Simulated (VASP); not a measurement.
# S (Fm-3m) in VASP: further runs

S is run at these levels: PBE; tasks: electric field gradients.

All numbers are computed with VASP 6.6.1; they aren't measurements. Logs are shortened: lines on timing, memory, paths and dates and some standing lists are left out, and cuts for length are marked.

## 1. The cell of the first run

It takes space group Fm-3m (No. 225, cubic). Conventional cell: a = 3.920 Å, b = 3.920 Å, c = 3.920 Å, α = 90.00°, β = 90.00°, γ = 90.00°. S (site symmetry m-3m) has 12 S at 2.77 Å within 3.7 Å.

## 2. Electric field gradients, PBE (volume scaled by 0.95)

Input file INCAR:

```
PREC     = Accurate       # precision mode
ENCUT    = 520            # plane-wave cutoff, eV
EDIFF    = 1E-8           # SCF threshold, eV
ISMEAR   = -1             # smearing method
SIGMA    = 0.03           # smearing width, eV
LREAL    = F              # projectors in reciprocal space
LASPH    = T              # aspherical terms in the spheres
NELM     = 60             # most SCF steps
ALGO     = Normal         # electronic algorithm
ISIF     = 2              # what is computed and relaxed
LWAVE    = F              # write WAVECAR
LCHARG   = F              # write CHGCAR
GGA      = PE             # functional
LEFG     = T            
NBANDS   = 9              # bands
```

Input file KPOINTS:

```
Automatic mesh
0
Gamma
  16 16 16
```

Input file POSCAR:

```
S
1.0
    0.0000000000      1.9601560697      1.9601560697
    1.9601560697      0.0000000000      1.9601560697
    1.9601560697      1.9601560697      0.0000000000
S
1
Direct
    0.0000000000      0.0000000000      0.0000000000
```

Potentials or basis: VASP PAW PBE potentials, release 64 (S).

On the command line:

```sh
> cat potpaw_PBE.64/S/POTCAR > POTCAR
> mpirun -np 1 vasp_std > vasp.out
```

OUTCAR:

```text
PREC = Accurate
   ENCUT = 520
   EDIFF = 1E-8
   ISMEAR = -1
   LREAL = F
   LASPH = T
   NELM = 60
   ISIF = 2
   GGA = PE

 ion  position               nearest neighbor table
   1  0.000  0.000  0.000-

  LATTYP: Found a face centered cubic cell.
 ALAT       =     3.9203121394

  Lattice vectors:

 A1 = (   0.0000000000,   1.9601560697,   1.9601560697)
 A2 = (   1.9601560697,   0.0000000000,   1.9601560697)
 A3 = (   1.9601560697,   1.9601560697,   0.0000000000)

Analysis of symmetry for initial positions (statically):
=====================================================================
 Subroutine PRICEL returns:
 Original cell was already a primitive cell.

 Routine SETGRP: Setting up the symmetry group for a
 face centered cubic supercell.

 Subroutine GETGRP returns: Found 48 space group operations
 (whereof 48 operations were pure point group operations)
 out of a pool of 48 trial point group operations.

The static configuration has the point symmetry O_h .

Analysis of symmetry for dynamics (positions and initial velocities):
=====================================================================
 Subroutine PRICEL returns:
 Original cell was already a primitive cell.

 Routine SETGRP: Setting up the symmetry group for a
 face centered cubic supercell.

 Subroutine GETGRP returns: Found 48 space group operations
 (whereof 48 operations were pure point group operations)
 out of a pool of 48 trial point group operations.

The dynamic configuration has the point symmetry O_h .

 Subroutine INISYM returns: Found 48 space group operations
 (whereof 48 operations are pure point group operations),
 and found     1 'primitive' translations

----------------------------------------------------------------------------------------

                                     Primitive cell

  volume of cell :      15.0627

  direct lattice vectors                    reciprocal lattice vectors
     0.000000000  1.960156070  1.960156070    -0.255081729  0.255081729  0.255081729
     1.960156070  0.000000000  1.960156070     0.255081729 -0.255081729  0.255081729
     1.960156070  1.960156070  0.000000000     0.255081729  0.255081729 -0.255081729

  length of vectors
     2.772079298  2.772079298  2.772079298     0.441814515  0.441814515  0.441814515

  position of ions in fractional coordinates (direct lattice)
     0.000000000  0.000000000  0.000000000

  ion indices of the primitive-cell ions
   primitive index   ion index
                 1           1

----------------------------------------------------------------------------------------

 KPOINTS: Automatic mesh

Automatic generation of k-mesh.
 Grid dimensions read from file:
 generate k-points for:   16   16   16

 Generating k-lattice:

  Cartesian coordinates                     Fractional coordinates (reciprocal lattice)
    -0.015942608  0.015942608  0.015942608     0.062500000  0.000000000  0.000000000
     0.015942608 -0.015942608  0.015942608     0.000000000  0.062500000  0.000000000
     0.015942608  0.015942608 -0.015942608     0.000000000  0.000000000  0.062500000

  Length of vectors
     0.027613407  0.027613407  0.027613407

  Shift w.r.t. Gamma in fractional coordinates (k-lattice)
     0.000000000  0.000000000  0.000000000

 Subroutine IBZKPT returns following result:
 ===========================================

 Found    145 irreducible k-points:

 Following reciprocal coordinates:
            Coordinates               Weight
  0.000000  0.000000  0.000000      1.000000
  0.062500  0.000000  0.000000      8.000000
  0.125000  0.000000  0.000000      8.000000
  0.187500  0.000000  0.000000      8.000000
  0.250000  0.000000  0.000000      8.000000
  0.312500  0.000000  0.000000      8.000000
[... 16 lines left out ...]
 -0.125000  0.062500  0.000000     24.000000
 -0.062500  0.062500  0.000000     12.000000
 [... further k-points ...]
   k-points           NKPTS =    145   k-points in BZ     NKDIM =    145   number of bands    NBANDS=      9
   number of dos      NEDOS =    301   number of ions     NIONS =      1
   total plane-waves  NPLWV =  13824
   dimension x,y,z NGX =    24 NGY =   24 NGZ =   24
   dimension x,y,z NGXF=    48 NGYF=   48 NGZF=   48
   ions per type =               1
   NGX,Y,Z   is equivalent  to a cutoff of  14.39, 14.39, 14.39 a.u.
   NGXF,Y,Z  is equivalent  to a cutoff of  28.79, 28.79, 28.79 a.u.
 SYSTEM =  unknown system
   PREC   = accura    normal or accurate (medium, high low for compatibility)
   ISTART =      0    job   : 0-new  1-cont  2-samecut
   ICHARG =      2    charge: 1-file 2-atom 10-const
   ISPIN  =      1    spin polarized calculation?
   LNONCOLLINEAR =      F non collinear calculations
   LSORBIT =      F    spin-orbit coupling
   LASPH  =      T    aspherical Exc in radial PAW
   ENCUT  =  520.0 eV  38.22 Ry    6.18 a.u.   5.15  5.15  5.15*2*pi/ulx,y,z
   NELM   =     60;   NELMIN=  2; NELMDL= -5     # of ELM steps
   EDIFF  = 0.1E-07   stopping-criterion for ELM
   LREAL  =      F    real-space projection
   EDIFFG = 0.1E-06   stopping-criterion for IOM
   NSW    =      0    number of steps for IOM
   IBRION =     -1    ionic relax: 0-MD 1-quasi-New 2-CG
   NFREE  =      0    steps in history (QN), initial steepest desc. (CG)
   ISIF   =      2    stress and relaxation
   ISYM   =      2    0-nonsym 1-usesym 2-fastsym
   POTIM  = 0.5000    time-step for ionic-motion
   TEBEG  =    0.0;   TEEND  =   0.0 temperature during run
   PSTRESS=    0.0 pullay stress
   NELECT =       6.0000    total number of electrons
   NUPDOWN=      -1.0000    fix difference up-down
   EMIN   =  10.00;   EMAX   =-10.00  energy-range for DOS
   EFERMI =   0.00;   METHOD = LEGACY
   ISMEAR =    -1;   SIGMA  =   0.03  broadening in eV -4-tet -1-fermi 0-gaus
   EFERMI_NEDOS =   21; number of points for ismear=-14 and -15
   IALGO  =     38    algorithm
   IMIX   =      4    mixing-type and parameters
     AMIX     =   0.40;   BMIX     =  1.00
     AMIX_MAG =   1.60;   BMIX_MAG =  1.00
  volume/ion in A,a.u.               =      15.06       101.65
  Fermi-wavevector in a.u.,A,eV,Ry     =   1.204549  2.276268 19.741225  1.450939
  Thomas-Fermi vector in A             =   2.340271
   LORBIT       =      0    0 simple, 1 ext, 2 COOP (PROOUT), +10 PAW based schemes
   GGA     = PE    functional components
   LHFCALC =     F    Hartree Fock is set to
   AEXX    =    0.0000 exact exchange contribution
   IVDW    =     0    specifies the selected vdW correction
   LEPSILON=     F    determine dielectric tensor
   LRPA    =     F    only Hartree local field effects (RPA)
 non-spin polarized calculation
  energy-cutoff  :      520.00
  volume of cell :       15.06
 maximum number of plane-waves:       416
 NGX is ok and might be reduce to    24
   NGX = 11   NGY = 11   NGZ = 11

 number of electron       6.0000001 magnetization

 Free energy of the ion-electron system (eV)
  ---------------------------------------------------
  ext. energy  EPLUGINS =         0.00000000
  ---------------------------------------------------
  free energy    TOTEN  =        -2.82548345 eV

  energy without entropy =       -2.82381824  energy(sigma->0) =       -2.82465085

 E-fermi :   8.2136     XC(G=0): -11.4173

 val. band max:        8.2112800820   @ k =  -0.3750   0.3125   0.0625
 cond. band min:       8.2362989994   @ k =  -0.3750   0.1250   0.0000
 fundamental gap:      0.0250189173
 Fermi energy:         8.2135680299

 k-point     1 :       0.0000    0.0000    0.0000
  band No.  band energies     occupation
      1      -9.0432      2.00000
      2      11.6540      0.00000
      3      11.6540      0.00000
      4      11.6540      0.00000
      5      20.3196      0.00000
      6      20.3196      0.00000
      7      20.3196      0.00000
      8      23.3728      0.00000
      9      25.8826      0.00000

 k-point     2 :       0.0625    0.0000    0.0000
  band No.  band energies     occupation
      1      -8.9458      2.00000
      2      11.0907      0.00000
      3      11.5763      0.00000
      4      11.5763      0.00000
      5      20.1554      0.00000
      6      20.4935      0.00000
      7      20.4935      0.00000
      8      23.6814      0.00000
      9      25.5747      0.00000

 k-point     3 :       0.1250    0.0000    0.0000
  band No.  band energies     occupation
      1      -8.6553      2.00000
      2       9.6654      0.00000
      3      11.3714      0.00000
      4      11.3714      0.00000
      5      19.7121      0.00000
      6      20.9093      0.00000
      7      20.9093      0.00000
      8      24.5494      0.00000
      9      24.9677      0.00000

 k-point     4 :       0.1875    0.0000    0.0000
  band No.  band energies     occupation
      1      -8.1774      2.00000
      2       7.8205      2.00000
      3      11.1011      0.00000
      4      11.1011      0.00000
      5      19.1754      0.00000
      6      21.1971      0.00000
      7      21.1971      0.00000
      8      24.7237      0.00000
      9      24.7237      0.00000
[... 205 lines left out ...]
 k-point    22 :      -0.1875    0.0625    0.0000
  band No.  band energies     occupation
      1      -7.8937      2.00000
      2       7.1903      2.00000
      3      10.1955      0.00000
      4      11.2871      0.00000
      5      19.2490      0.00000
      6      21.1195      0.00000
      7      21.2989      0.00000
      8      23.7697      0.00000
      9      24.5245      0.00000

 k-point    23 :      -0.1250    0.0625    0.0000
  band No.  band energies     occupation
      1      -8.4308      2.00000
      2       9.0389      0.00000
      3      10.5687      0.00000
      4      11.5180      0.00000
      5      19.6094      0.00000
      6      20.9534      0.00000
      7      21.2946      0.00000
      8      23.9106      0.00000
      9      24.2781      0.00000

 k-point    24 :      -0.0625    0.0625    0.0000
  band No.  band energies     occupation
      1      -8.7840      2.00000
      2      10.4705      0.00000
      3      11.0530      0.00000
      4      11.6294      0.00000
      5      19.8950      0.00000
      6      20.5887      0.00000
      7      20.9506      0.00000
      8      24.0508      0.00000
      9      24.7250      0.00000

 [... further k-points ...]

------------------------ aborting loop because EDIFF is reached ----------------------------------------

  FORCE on cell =-STRESS in cart. coord.  units (eV):
  Direction    XX          YY          ZZ          XY          YZ          ZX
  --------------------------------------------------------------------------------------
  -------------------------------------------------------------------------------------
  Total        0.4235292      0.4235292      0.4235292      0.0000000      0.0000000      0.0000000
  in kB       45.0497109     45.0497109     45.0497109      0.0000000      0.0000000      0.0000000
  external PRESSURE =      45.0497109 kB  Pullay stress =       0.0000000 kB

 VOLUME and BASIS-vectors are now :
 -----------------------------------------------------------------------------
  energy-cutoff  :      520.00
  volume of cell :       15.06
      direct lattice vectors                 reciprocal lattice vectors
     0.000000000  1.960156070  1.960156070    -0.255081729  0.255081729  0.255081729
     1.960156070  0.000000000  1.960156070     0.255081729 -0.255081729  0.255081729
     1.960156070  1.960156070  0.000000000     0.255081729  0.255081729 -0.255081729

 POSITION                                       TOTAL-FORCE (eV/Angst)
 -----------------------------------------------------------------------------------
      0.00000      0.00000      0.00000        -0.000000     -0.000000     -0.000000
 -----------------------------------------------------------------------------------
    total drift:                                0.000000      0.000000      0.000000

  FREE ENERGIE OF THE ION-ELECTRON SYSTEM (eV)
  ---------------------------------------------------
  free  energy   TOTEN  =        -2.8254834538 eV

  energy  without entropy=       -2.8238182417  energy(sigma->0) =       -2.82465085

 Electric field gradients (V/A^2)
---------------------------------------------------------------------
 ion       V_xx      V_yy      V_zz      V_xy      V_xz      V_yz
---------------------------------------------------------------------
   1       0.000    -0.000    -0.000    -0.000    -0.000    -0.000
---------------------------------------------------------------------

 Electric field gradients after diagonalization (V/A^2)
 (convention: |V_zz| > |V_xx| > |V_yy|)
----------------------------------------------------------------------
 ion       V_xx      V_yy      V_zz     asymmetry (V_yy - V_xx)/ V_zz
----------------------------------------------------------------------
   1       0.000     0.000    -0.001       0.000
----------------------------------------------------------------------

           NMR quadrupolar parameters

 Cq : quadrupolar parameter    Cq=e*Q*V_zz/h
 eta: asymmetry parameters     (V_yy - V_xx)/ V_zz
 Q  : nuclear electric quadrupole moment in mb (millibarn)
----------------------------------------------------------------------
 ion       Cq(MHz)       eta       Q (mb)
----------------------------------------------------------------------
   1      -0.000       0.000       1.000
----------------------------------------------------------------------
```

Run time: 14 s. Hardware: 1 thread of Intel Xeon Platinum 8488C (Sapphire Rapids), shared host; peak memory 0.14 GiB.

What came out:

```
Free energy            : -2.8255 eV
Pressure               : 4.5 GPa
Band gap on the k mesh : zero (band 3 reaches 11.65 eV, above the bottom of band 4 at 5.43 eV)
```

Levels at points of the mesh, in eV from the Fermi level:
```
           k point  band 1  band 2  band 3  band 4  band 5  band 6  band 7  band 8
(0.00, 0.00, 0.00)  -17.26    3.44    3.44    3.44   12.11   12.11   12.11   15.16
(0.50, 0.00, 0.00)  -12.83   -7.89    2.04    2.04    9.60   11.30   11.30   17.33
(0.50, 0.50, 0.00)  -11.02   -6.83   -0.90   -0.90    5.23    5.64   22.30   23.71
```

Caveat: without QUAD_EFG the Cq values of the log hold for a quadrupole moment of 1 mb, not for the nuclei.

## 3. Electric field gradients, PBE (volume scaled by 0.975)

Input file INCAR:

```
  PREC = Accurate
  ENCUT = 520
  EDIFF = 1E-8
  ISMEAR = -1
  SIGMA = 0.03
  LREAL = F
  LASPH = T
  NELM = 80
  ALGO = Normal
  ISIF = 2
  LWAVE = F
  LCHARG = F
  GGA = PE
  LEFG = T
  NBANDS = 9
```

Input file KPOINTS:

```
regular mesh
0
Gamma
  16 16 16
```

Input file POSCAR:

```
S
1.0
    0.0000000000      1.9772017607      1.9772017607
    1.9772017607      0.0000000000      1.9772017607
    1.9772017607      1.9772017607      0.0000000000
S
1
Direct
    0.0000000000      0.0000000000      0.0000000000
```

Potentials or basis: VASP PAW PBE potentials, release 64 (S).

On the command line:

```sh
> cat potpaw_PBE.64/S/POTCAR > POTCAR
> mpirun -np 1 vasp_std > vasp.out
```

OUTCAR:

```text
PREC = Accurate
   ENCUT = 520
   EDIFF = 1E-8
   ISMEAR = -1
   LREAL = F
   LASPH = T
   NELM = 80
   ISIF = 2
   GGA = PE

 ion  position               nearest neighbor table
   1  0.000  0.000  0.000-

  LATTYP: Found a face centered cubic cell.
 ALAT       =     3.9544035214

  Lattice vectors:

 A1 = (   0.0000000000,   1.9772017607,   1.9772017607)
 A2 = (   1.9772017607,   0.0000000000,   1.9772017607)
 A3 = (   1.9772017607,   1.9772017607,   0.0000000000)

Analysis of symmetry for initial positions (statically):
=====================================================================
 Subroutine PRICEL returns:
 Original cell was already a primitive cell.

 Routine SETGRP: Setting up the symmetry group for a
 face centered cubic supercell.

 Subroutine GETGRP returns: Found 48 space group operations
[... 468 lines left out ...]
  external PRESSURE =      20.3540517 kB  Pullay stress =       0.0000000 kB

 VOLUME and BASIS-vectors are now :
 -----------------------------------------------------------------------------
  energy-cutoff  :      520.00
  volume of cell :       15.46
      direct lattice vectors                 reciprocal lattice vectors
     0.000000000  1.977201761  1.977201761    -0.252882639  0.252882639  0.252882639
     1.977201761  0.000000000  1.977201761     0.252882639 -0.252882639  0.252882639
     1.977201761  1.977201761  0.000000000     0.252882639  0.252882639 -0.252882639

 POSITION                                       TOTAL-FORCE (eV/Angst)
 -----------------------------------------------------------------------------------
      0.00000      0.00000      0.00000        -0.000000      0.000000     -0.000000
 -----------------------------------------------------------------------------------
    total drift:                               -0.000000      0.000000      0.000000

  FREE ENERGIE OF THE ION-ELECTRON SYSTEM (eV)
  ---------------------------------------------------
  free  energy   TOTEN  =        -2.8336544528 eV

  energy  without entropy=       -2.8320123375  energy(sigma->0) =       -2.83283340

 Electric field gradients (V/A^2)
---------------------------------------------------------------------
 ion       V_xx      V_yy      V_zz      V_xy      V_xz      V_yz
---------------------------------------------------------------------
   1      -0.000    -0.000     0.000    -0.000    -0.000    -0.000
---------------------------------------------------------------------

 Electric field gradients after diagonalization (V/A^2)
 (convention: |V_zz| > |V_xx| > |V_yy|)
----------------------------------------------------------------------
 ion       V_xx      V_yy      V_zz     asymmetry (V_yy - V_xx)/ V_zz
----------------------------------------------------------------------
   1       0.000     0.000    -0.001       0.000
----------------------------------------------------------------------

           NMR quadrupolar parameters

 Cq : quadrupolar parameter    Cq=e*Q*V_zz/h
 eta: asymmetry parameters     (V_yy - V_xx)/ V_zz
 Q  : nuclear electric quadrupole moment in mb (millibarn)
----------------------------------------------------------------------
 ion       Cq(MHz)       eta       Q (mb)
----------------------------------------------------------------------
   1      -0.000       0.000       1.000
----------------------------------------------------------------------
```

stdout:

```text
POSCAR found type information on POSCAR S
 POSCAR found :  1 types and       1 ions
 scaLAPACK will be used
 LDA part: xc-table for (Slater+PW92), standard interpolation
 POSCAR, INCAR and KPOINTS ok, starting setup
 FFT: planning ... GRIDC
 FFT: planning ... GRID_SOFT
 FFT: planning ... GRID
 WAVECAR not read
 entering main loop
ion   1
```

It took 13 s on 1 thread of Intel Xeon Platinum 8488C (Sapphire Rapids), shared host; peak memory 0.14 GiB.

Results:

* Free energy: -2.8337 eV
* Pressure: 2.0 GPa
* Band gap on the k mesh: zero (band 3 reaches 11.12 eV, above the bottom of band 4 at 5.17 eV)

Caveat: without QUAD_EFG the Cq values of the log hold for a quadrupole moment of 1 mb, not for the nuclei.
